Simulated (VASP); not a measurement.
# Pb (I4_1/amd) in VASP: single point with r2SCAN

Aim: the single point of Pb with r2SCAN.

Program: VASP 6.6.1. These are calculated values, not measurements. Logs are shortened: lines on timing, memory, paths and dates and some standing lists are left out, and cuts for length are marked.

## 1. The cell of the first run

It takes space group I4_1/amd (No. 141, tetragonal). Conventional cell: a = 6.160 Å, b = 6.160 Å, c = 3.360 Å, α = 90.00°, β = 90.00°, γ = 90.00°. Within 4.2 Å of Pb (site symmetry -4m2) lie 10 Pb at 3.19 to 3.98 Å.

## 2. Single point, r2SCAN

POSCAR reads:

```
Pb
1.0
   -3.0799865891      3.0799865891      1.6801895393
    3.0799865891     -3.0799865891      1.6801895393
    3.0799865891      3.0799865891     -1.6801895393
Pb
2
Direct
    0.0000000000      0.0000000000      0.0000000000
    0.7500000000      0.2500000000      0.5000000000
```

INCAR.step1 reads:

```
SYSTEM = Pb
PREC = Accurate ; ENCUT = 550
ISMEAR = 0 ; SIGMA = 0.1
LREAL = .False. ; LASPH = .True.
NELM = 120 ; NBANDS = 21
GGA = PE ; ALGO = Normal
EDIFF = 1E-5 ; LWAVE = .True.
LCHARG = .False. ; GGA_COMPAT = .False.
```

INCAR.step2 reads:

```
SYSTEM = Pb
PREC = Accurate ; ENCUT = 550
EDIFF = 1E-6 ; ISMEAR = 0
SIGMA = 0.1 ; LREAL = .False.
LASPH = .True. ; NELM = 120
ALGO = Normal ; ISIF = 2
LWAVE = .False. ; LCHARG = .False.
METAGGA = R2SCAN ; LMIXTAU = .True.
NBANDS = 21 ; ISTART = 1
GGA_COMPAT = .False.
```

KPOINTS reads:

```
Automatic mesh
0
Gamma
  6 6 6
  0 0 0
```

Potentials or basis: VASP PAW PBE potentials, release 64 (Pb_d).

Launch:

```
$ cat potpaw_PBE.64/Pb_d/POTCAR > POTCAR
$ cp INCAR.step1 INCAR
$ mpirun -np 1 vasp_std > vasp.out
$ cp INCAR.step2 INCAR
$ mpirun -np 1 vasp_std > vasp.out
```

OUTCAR:

```text
SYSTEM = Pb
   PREC = Accurate
   ENCUT = 550
   EDIFF = 1E-6
   ISMEAR = 0
   LREAL = .False.
   LASPH = .True.
   NELM = 120
   ISIF = 2
   METAGGA = R2SCAN
   ISTART = 1

 ion  position               nearest neighbor table
   1  0.000  0.000  0.000-   2 3.19   2 3.19   2 3.19   2 3.19   2 3.98   2 3.98   2 3.98   2 3.98

   2  0.750  0.250  0.500-   1 3.19   1 3.19   1 3.19   1 3.19   1 3.98   1 3.98   1 3.98   1 3.98

  LATTYP: Found a body centered tetragonal cell.
 ALAT       =     6.1599731782
 C/A-ratio  =     0.5455184595

  Lattice vectors:

 A1 = (  -3.0799865891,   3.0799865891,   1.6801895393)
 A2 = (   3.0799865891,  -3.0799865891,   1.6801895393)
 A3 = (   3.0799865891,   3.0799865891,  -1.6801895393)

Analysis of symmetry for initial positions (statically):
=====================================================================
 Subroutine PRICEL returns:
 Original cell was already a primitive cell.

 Routine SETGRP: Setting up the symmetry group for a
 body centered tetragonal supercell.

 Subroutine GETGRP returns: Found 16 space group operations
 (whereof  8 operations were pure point group operations)
 out of a pool of 16 trial point group operations.

The static configuration has the point symmetry D_2d.
 The point group associated with its full space group is D_4h.

Analysis of symmetry for dynamics (positions and initial velocities):
=====================================================================
 Subroutine PRICEL returns:
 Original cell was already a primitive cell.

 Routine SETGRP: Setting up the symmetry group for a
 body centered tetragonal supercell.

 Subroutine GETGRP returns: Found 16 space group operations
 (whereof  8 operations were pure point group operations)
 out of a pool of 16 trial point group operations.

The dynamic configuration has the point symmetry D_2d.
 The point group associated with its full space group is D_4h.

 Subroutine INISYM returns: Found 16 space group operations
 (whereof  8 operations are pure point group operations),
 and found     1 'primitive' translations

----------------------------------------------------------------------------------------

                                     Primitive cell

  volume of cell :      63.7552

  direct lattice vectors                    reciprocal lattice vectors
    -3.079986589  3.079986589  1.680189539     0.000000000  0.162338369  0.297585474
     3.079986589 -3.079986589  1.680189539     0.162338369  0.000000000  0.297585474
     3.079986589  3.079986589 -1.680189539     0.162338369  0.162338369  0.000000000

  length of vectors
     4.668583475  4.668583475  4.668583475     0.338985044  0.338985044  0.229581123

  position of ions in fractional coordinates (direct lattice)
     0.000000000  0.000000000  0.000000000
     0.750000000  0.250000000  0.500000000

  ion indices of the primitive-cell ions
   primitive index   ion index
                 1           1
                 2           2

----------------------------------------------------------------------------------------

 KPOINTS: Automatic mesh

Automatic generation of k-mesh.
 Grid dimensions read from file:
 generate k-points for:    6    6    6

 Generating k-lattice:

  Cartesian coordinates                     Fractional coordinates (reciprocal lattice)
     0.000000000  0.027056395  0.049597579     0.166666667  0.000000000  0.000000000
     0.027056395  0.000000000  0.049597579     0.000000000  0.166666667  0.000000000
     0.027056395  0.027056395  0.000000000     0.000000000  0.000000000  0.166666667

  Length of vectors
     0.056497507  0.056497507  0.038263521

  Shift w.r.t. Gamma in fractional coordinates (k-lattice)
     0.000000000  0.000000000  0.000000000

 Subroutine IBZKPT returns following result:
 ===========================================

 Found     30 irreducible k-points:

 Following reciprocal coordinates:
            Coordinates               Weight
  0.000000  0.000000  0.000000      1.000000
  0.166667 -0.000000  0.000000      8.000000
  0.333333  0.000000  0.000000      8.000000
  0.500000  0.000000  0.000000      4.000000
  0.166667  0.166667  0.000000      8.000000
  0.333333  0.166667  0.000000     16.000000
[... 16 lines left out ...]
 -0.333333 -0.333333  0.166667      8.000000
 -0.166667 -0.333333  0.166667      8.000000
 [... further k-points ...]
   k-points           NKPTS =     30   k-points in BZ     NKDIM =     30   number of bands    NBANDS=     21
   number of dos      NEDOS =    301   number of ions     NIONS =      2
   total plane-waves  NPLWV =  46656
   dimension x,y,z NGX =    36 NGY =   36 NGZ =   36
   dimension x,y,z NGXF=    72 NGYF=   72 NGZF=   72
   ions per type =               2
   NGX,Y,Z   is equivalent  to a cutoff of  12.82, 12.82, 12.82 a.u.
   NGXF,Y,Z  is equivalent  to a cutoff of  25.64, 25.64, 25.64 a.u.
 SYSTEM =  Pb
   PREC   = accura    normal or accurate (medium, high low for compatibility)
   ISTART =      1    job   : 0-new  1-cont  2-samecut
   ICHARG =      0    charge: 1-file 2-atom 10-const
   ISPIN  =      1    spin polarized calculation?
   LNONCOLLINEAR =      F non collinear calculations
   LSORBIT =      F    spin-orbit coupling
   LASPH  =      T    aspherical Exc in radial PAW
   ENCUT  =  550.0 eV  40.42 Ry    6.36 a.u.   8.93  8.93  8.93*2*pi/ulx,y,z
   NELM   =    120;   NELMIN=  2; NELMDL=  0     # of ELM steps
   EDIFF  = 0.1E-05   stopping-criterion for ELM
   LREAL  =      F    real-space projection
   EDIFFG = 0.1E-04   stopping-criterion for IOM
   NSW    =      0    number of steps for IOM
   IBRION =     -1    ionic relax: 0-MD 1-quasi-New 2-CG
   NFREE  =      0    steps in history (QN), initial steepest desc. (CG)
   ISIF   =      2    stress and relaxation
   ISYM   =      2    0-nonsym 1-usesym 2-fastsym
   POTIM  = 0.5000    time-step for ionic-motion
   TEBEG  =    0.0;   TEEND  =   0.0 temperature during run
   PSTRESS=    0.0 pullay stress
   NELECT =      28.0000    total number of electrons
   NUPDOWN=      -1.0000    fix difference up-down
   EMIN   =  10.00;   EMAX   =-10.00  energy-range for DOS
   EFERMI =   0.00;   METHOD = LEGACY
   ISMEAR =     0;   SIGMA  =   0.10  broadening in eV -4-tet -1-fermi 0-gaus
   EFERMI_NEDOS =   21; number of points for ismear=-14 and -15
   IALGO  =     38    algorithm
   IMIX   =      4    mixing-type and parameters
     AMIX     =   0.40;   BMIX     =  1.00
     AMIX_MAG =   1.60;   BMIX_MAG =  1.00
  volume/ion in A,a.u.               =      31.88       215.12
  Fermi-wavevector in a.u.,A,eV,Ry     =   1.244387  2.351551 21.068615  1.548500
  Thomas-Fermi vector in A             =   2.378656
   LORBIT       =      0    0 simple, 1 ext, 2 COOP (PROOUT), +10 PAW based schemes
   METAGGA = R2SCAN    functional components
   LHFCALC =     F    Hartree Fock is set to
   AEXX    =    0.0000 exact exchange contribution
   IVDW    =     0    specifies the selected vdW correction
   LEPSILON=     F    determine dielectric tensor
   LRPA    =     F    only Hartree local field effects (RPA)
 non-spin polarized calculation
 Gauss-broadening in eV      SIGMA  =   0.10
  energy-cutoff  :      550.00
  volume of cell :       63.76
 maximum number of plane-waves:      1902
   NGX = 17   NGY = 17   NGZ = 17

 number of electron      28.0000005 magnetization

 Free energy of the ion-electron system (eV)
  ---------------------------------------------------
  ext. energy  EPLUGINS =         0.00000000
  ---------------------------------------------------
  free energy    TOTEN  =      -112.37371130 eV

  energy without entropy =     -112.36439601  energy(sigma->0) =     -112.36905365

 E-fermi :   6.4696     XC(G=0): -10.5694

 val. band max:        6.4502419623   @ k =  -0.1667   0.5000   0.1667
 cond. band min:       6.5796145385   @ k =  -0.1667   0.3333   0.1667
 fundamental gap:      0.1293725762
 Fermi energy:         6.4696403301

 k-point     1 :       0.0000    0.0000    0.0000
  band No.  band energies     occupation
      1     -11.3863      2.00000
      2     -11.2419      2.00000
      3     -11.1984      2.00000
      4     -11.1752      2.00000
      5     -10.9212      2.00000
      6     -10.9212      2.00000
[... 13 lines left out ...]
     20      16.3603      0.00000
     21      17.3961      0.00000

 k-point     2 :       0.1667   -0.0000    0.0000
  band No.  band energies     occupation
      1     -11.3598      2.00000
      2     -11.1677      2.00000
      3     -11.1672      2.00000
      4     -11.0841      2.00000
      5     -10.9759      2.00000
      6     -10.9516      2.00000
[... 13 lines left out ...]
     20      15.0849      0.00000
     21      15.3325      0.00000

 k-point     3 :       0.3333    0.0000    0.0000
  band No.  band energies     occupation
      1     -11.3030      2.00000
      2     -11.1186      2.00000
      3     -11.1020      2.00000
      4     -11.0786      2.00000
      5     -11.0389      2.00000
      6     -10.9738      2.00000
[... 13 lines left out ...]
     20      13.7800      0.00000
     21      16.0323      0.00000

 k-point     4 :       0.5000    0.0000    0.0000
  band No.  band energies     occupation
      1     -11.2693      2.00000
      2     -11.1587      2.00000
      3     -11.1346      2.00000
      4     -11.0802      2.00000
      5     -11.0162      2.00000
      6     -11.0023      2.00000
[... 13 lines left out ...]
     20      16.4006      0.00000
     21      16.4102      0.00000

 k-point     5 :       0.1667    0.1667    0.0000
  band No.  band energies     occupation
      1     -11.3227      2.00000
      2     -11.1203      2.00000
      3     -11.1135      2.00000
      4     -11.0301      2.00000
      5     -11.0144      2.00000
      6     -10.9983      2.00000
[... 13 lines left out ...]
     20      14.2515      0.00000
     21      14.5125      0.00000
[... 382 lines left out ...]
     20      17.0196      0.00000
     21      18.2791      0.00000

 k-point    22 :      -0.1667    0.5000    0.1667
  band No.  band energies     occupation
      1     -11.2443      2.00000
      2     -11.1377      2.00000
      3     -11.0875      2.00000
      4     -11.0689      2.00000
      5     -11.0021      2.00000
      6     -10.9763      2.00000
[... 13 lines left out ...]
     20      16.7740      0.00000
     21      16.9133      0.00000

 k-point    23 :      -0.3333   -0.3333    0.1667
  band No.  band energies     occupation
      1     -11.2472      2.00000
      2     -11.1322      2.00000
      3     -11.0458      2.00000
      4     -11.0213      2.00000
      5     -11.0112      2.00000
      6     -10.9782      2.00000
[... 13 lines left out ...]
     20      16.3481      0.00000
     21      17.5656      0.00000

 k-point    24 :      -0.1667   -0.3333    0.1667
  band No.  band energies     occupation
      1     -11.2881      2.00000
      2     -11.1199      2.00000
      3     -11.1048      2.00000
      4     -11.0615      2.00000
      5     -11.0312      2.00000
      6     -10.9983      2.00000
[... 13 lines left out ...]
     20      15.7826      0.00000
     21      17.4161      0.00000

 [... further k-points ...]

------------------------ aborting loop because EDIFF is reached ----------------------------------------

  FORCE on cell =-STRESS in cart. coord.  units (eV):
  Direction    XX          YY          ZZ          XY          YZ          ZX
  --------------------------------------------------------------------------------------
  -------------------------------------------------------------------------------------
  Total        0.2266980      0.2266980      0.0356575      0.0000000      0.0000000      0.0000000
  in kB        5.6969505      5.6969505      0.8960786      0.0000000      0.0000000      0.0000000
  external PRESSURE =       4.0966598 kB  Pullay stress =       0.0000000 kB

 VOLUME and BASIS-vectors are now :
 -----------------------------------------------------------------------------
  energy-cutoff  :      550.00
  volume of cell :       63.76
      direct lattice vectors                 reciprocal lattice vectors
    -3.079986589  3.079986589  1.680189539     0.000000000  0.162338369  0.297585474
     3.079986589 -3.079986589  1.680189539     0.162338369  0.000000000  0.297585474
     3.079986589  3.079986589 -1.680189539     0.162338369  0.162338369  0.000000000

 POSITION                                       TOTAL-FORCE (eV/Angst)
 -----------------------------------------------------------------------------------
      0.00000      0.00000      0.00000         0.000000     -0.000000      0.000000
     -0.00000      3.07999      0.84009        -0.000000      0.000000     -0.000000
 -----------------------------------------------------------------------------------
    total drift:                               -0.000000      0.000000     -0.000000

  FREE ENERGIE OF THE ION-ELECTRON SYSTEM (eV)
  ---------------------------------------------------
  free  energy   TOTEN  =      -112.3737112990 eV

  energy  without entropy=     -112.3643960074  energy(sigma->0) =     -112.36905365
```

Wall time 2.4 min (1 thread of Intel Xeon 8259CL, shared host); peak memory 0.22 GiB.

Results:

| Item | Value |
| --- | --- |
| Free energy | -112.3737 eV |
| Pressure | 0.4 GPa |
| Band gap on the k mesh | zero (bands 14 and 15 overlap by 3.16 eV) |

Caveat: the PAW data sets were made with another functional, which shifts forces and pressure a little; spin-orbit coupling is left out, which moves the levels of the heavy elements.

The gap in the log of VASP goes by the Fermi energy; the results here count the filled bands.